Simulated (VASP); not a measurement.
# SiO2 in VASP: notebook, part 2 of 2

VASP 6.6.1. Earlier steps stand in the parts before.

## 6. Single point, PBE+D3(BJ) (biaxial strain +0.040, then relaxed in part)

Contents of INCAR:

```
SYSTEM = SiO2
PREC = Accurate
ENCUT = 520
EDIFF = 1E-6
ISMEAR = 0
SIGMA = 0.02
LREAL = .FALSE.
LASPH = .TRUE.
NELM = 120
ALGO = Normal
ISIF = 2
LWAVE = .FALSE.
LCHARG = .FALSE.
LDIPOL = .TRUE.
IDIPOL = 3
DIPOL = 0.5 0.5 0.500
GGA = PE
IVDW = 12
NBANDS = 15
GGA_COMPAT = .FALSE.
NELMDL = -8
```

Contents of KPOINTS:

```
Automatic mesh
0
G
  12 12 1
  0 0 0
```

Contents of POSCAR:

```
SiO2
1.0
    2.7195851443      0.0000000000      0.0000000000
   -1.3597925721      2.3552298227      0.0000000000
    0.0000000000      0.0000000000     32.0000000000
Si O
1 2
Direct
    0.0000000000      0.0000000000      0.5000000000
    0.3333333333      0.6666666667      0.5340741866
    0.3333333333      0.6666666667      0.4659258134
```

Potentials or basis: VASP PAW PBE potentials, release 64 (Si, O).

The run is started by

```sh
> cat potpaw_PBE.64/Si/POTCAR potpaw_PBE.64/O/POTCAR > POTCAR
> mpirun -np 1 vasp_std > vasp.out
```

OUTCAR:

```text
SYSTEM = SiO2
   PREC = Accurate
   ENCUT = 520
   EDIFF = 1E-6
   ISMEAR = 0
   LREAL = .FALSE.
   LASPH = .TRUE.
   NELM = 120
   ISIF = 2
   GGA = PE
   IVDW = 12
   NELMDL = -8
 IVDW          = 12

 ion  position               nearest neighbor table
   1  0.000  0.000  0.500-   2 1.91   3 1.91   2 1.91   3 1.91   2 1.91   3 1.91
   2  0.333  0.667  0.534-   1 1.91   1 1.91   1 1.91
   3  0.333  0.667  0.466-   1 1.91   1 1.91   1 1.91

  LATTYP: Found a hexagonal cell.
 ALAT       =     2.7195851443
 C/A-ratio  =    11.7665005146

  Lattice vectors:

 A1 = (   2.7195851443,   0.0000000000,   0.0000000000)
 A2 = (  -1.3597925721,   2.3552298227,   0.0000000000)
 A3 = (   0.0000000000,   0.0000000000,  32.0000000000)

Analysis of symmetry for initial positions (statically):
=====================================================================
 Subroutine PRICEL returns:
 Original cell was already a primitive cell.

 Routine SETGRP: Setting up the symmetry group for a
 hexagonal supercell.

 Subroutine GETGRP returns: Found 12 space group operations
 (whereof 12 operations were pure point group operations)
 out of a pool of 24 trial point group operations.

The static configuration has the point symmetry D_3h.

Analysis of symmetry for dynamics (positions and initial velocities):
=====================================================================
 Subroutine PRICEL returns:
 Original cell was already a primitive cell.

 Routine SETGRP: Setting up the symmetry group for a
 hexagonal supercell.

 Subroutine GETGRP returns: Found 12 space group operations
 (whereof 12 operations were pure point group operations)
 out of a pool of 24 trial point group operations.

The dynamic configuration has the point symmetry D_3h.

 Subroutine INISYM returns: Found 12 space group operations
 (whereof 12 operations are pure point group operations),
 and found     1 'primitive' translations

----------------------------------------------------------------------------------------

                                     Primitive cell

[... 129 lines left out ...]

 Free energy of the ion-electron system (eV)
  ---------------------------------------------------
  ext. energy  EPLUGINS =         0.00000000
  ---------------------------------------------------
  free energy    TOTEN  =       -20.36392581 eV

  energy without entropy =      -20.36392581  energy(sigma->0) =      -20.36392581

 E-fermi :  -6.5473     XC(G=0):  -1.9013

 val. band max:       -6.6449879916   @ k =   0.3333   0.3333   0.0000
 cond. band min:      -4.2946917719   @ k =   0.0000   0.0000   0.0000
 fundamental gap:      2.3502962197
 Fermi energy:        -6.5472545573

 k-point     1 :       0.0000    0.0000    0.0000
  band No.  band energies     occupation
      1     -27.6886      2.00000
      2     -24.7017      2.00000
      3     -12.9267      2.00000
      4      -8.9603      2.00000
      5      -8.9603      2.00000
      6      -7.6106      2.00000
      7      -7.5588      2.00000
      8      -7.5588      2.00000
      9      -4.2947      0.00000
     10       0.7479      0.00000
     11       1.6427      0.00000
     12       1.9015      0.00000
     13       1.9566      0.00000
     14       2.2690      0.00000
[... 311 lines left out ...]
      2     -23.1892      2.00000
      3     -14.5029      2.00000
      4     -13.8890      2.00000
      5     -11.3768      2.00000
      6     -10.6544      2.00000
      7     -10.4974      2.00000
      8      -6.6450      2.00000
      9      -1.3321      0.00000
     10       0.0139      0.00000
     11       5.2906      0.00000
     12       5.5694      0.00000
     13       7.3692      0.00000
     14       8.3836      0.00000
     15       9.1270      0.00000

------------------------ aborting loop because EDIFF is reached ----------------------------------------

 vacuum level on the upper side and lower side of the slab       (xc-potential included)        -0.008        -0.008

 Edisp (eV)   -0.37058

 E8    (eV) :    -0.1357

  FORCE on cell =-STRESS in cart. coord.  units (eV):
  Direction    XX          YY          ZZ          XY          YZ          ZX
  --------------------------------------------------------------------------------------
  -------------------------------------------------------------------------------------
  Total      -4.19739    -4.19739     0.03464    -0.00000     0.00000     0.00000
  in kB     -32.80985   -32.80985     0.27074    -0.00000     0.00000     0.00000
  external pressure =      -21.78 kB  Pullay stress =        0.00 kB

 VOLUME and BASIS-vectors are now :
 -----------------------------------------------------------------------------
  energy-cutoff  :      520.00
  volume of cell :      204.97
      direct lattice vectors                 reciprocal lattice vectors
     2.719585144  0.000000000  0.000000000     0.367703141  0.212293507  0.000000000
    -1.359792572  2.355229823  0.000000000     0.000000000  0.424587015  0.000000000
     0.000000000  0.000000000 32.000000000     0.000000000  0.000000000  0.031250000

 POSITION                                       TOTAL-FORCE (eV/Angst)
 -----------------------------------------------------------------------------------
      0.00000      0.00000     16.00000        -0.000000     -0.000000      0.000000
     -0.00000      1.57015     17.09037         0.000000      0.000000      0.041301
     -0.00000      1.57015     14.90963        -0.000000      0.000000     -0.041301
 -----------------------------------------------------------------------------------
    total drift:                                0.000001     -0.000000     -0.000000

  FREE ENERGIE OF THE ION-ELECTRON SYSTEM (eV)
  ---------------------------------------------------
  free  energy   TOTEN  =       -20.7345080559 eV

  energy  without entropy=      -20.7345080559  energy(sigma->0) =      -20.73450806

 vacuum level on the upper side and lower side of the slab         1.923         1.923
```

stdout:

```text
POSCAR found type information on POSCAR SiO
 POSCAR found :  2 types and       3 ions
 scaLAPACK will be used
 LDA part: xc-table for (Slater+PW92), standard interpolation
 POSCAR, INCAR and KPOINTS ok, starting setup
 FFT: planning ... GRIDC
 FFT: planning ... GRID_SOFT
 FFT: planning ... GRID
 WAVECAR not read
 entering main loop
```

It took 96 s on 1 thread of Intel Xeon 8259CL, shared host; peak memory 0.32 GiB.

What came out:

```
Free energy                : -20.7345 eV
Largest force              : 0.041 eV/Å
Band gap on the k mesh     : 2.35 eV (least direct gap 3.26 eV)
Dispersion energy per atom : -0.124 eV
```

Forces in eV/Å, atoms in the order of the input:
```
Si   0.000  0.000  0.000
O    0.000  0.000  0.041
O    0.000  0.000 -0.041
```

Levels at points of the mesh, in eV from the valence-band top:
| k point | band 5 | band 6 | band 7 | band 8 | band 9 | band 10 | band 11 | band 12 |
| --- | --- | --- | --- | --- | --- | --- | --- | --- |
| (0.00, 0.00, 0.00) | -2.32 | -0.97 | -0.91 | -0.91 | 2.35 | 7.39 | 8.29 | 8.55 |
| (0.50, 0.00, 0.00) | -4.32 | -3.68 | -1.88 | -0.11 | 3.71 | 5.71 | 10.35 | 11.67 |

Caveat: the cell differs from its parent crystal (biaxial strain +0.040, then relaxed in part).

## 7. Summary

| cell | smearing | gap on the mesh (eV) | largest force (eV/Å) |
| --- | --- | --- | --- |
| a = 2.615, b = 2.615, c = 32.000 Å, angles 90.0, 90.0, 120.0°, 3 atoms | gaussian 0.1 eV | 3.36 | 0.05 |
| a = 2.615, b = 2.615, c = 32.000 Å, angles 90.0, 90.0, 120.0°, 3 atoms | gaussian 0.02 eV | 3.36 | 0.05 |
| a = 2.667, b = 2.667, c = 32.000 Å, angles 90.0, 90.0, 120.0°, 3 atoms | gaussian 0.02 eV | 2.84 | 0.04 |
| a = 2.720, b = 2.720, c = 32.000 Å, angles 90.0, 90.0, 120.0°, 3 atoms | gaussian 0.02 eV | 2.35 | 0.04 |

Alike in all rows: task single point; level PBE+D3(BJ); potentials or basis VASP PAW PBE potentials, release 64 (Si, O); no spin polarisation; k mesh 12 × 12 × 1; cutoff (eV) 520.

Absolute energies hang on the potentials; compare differences alone.
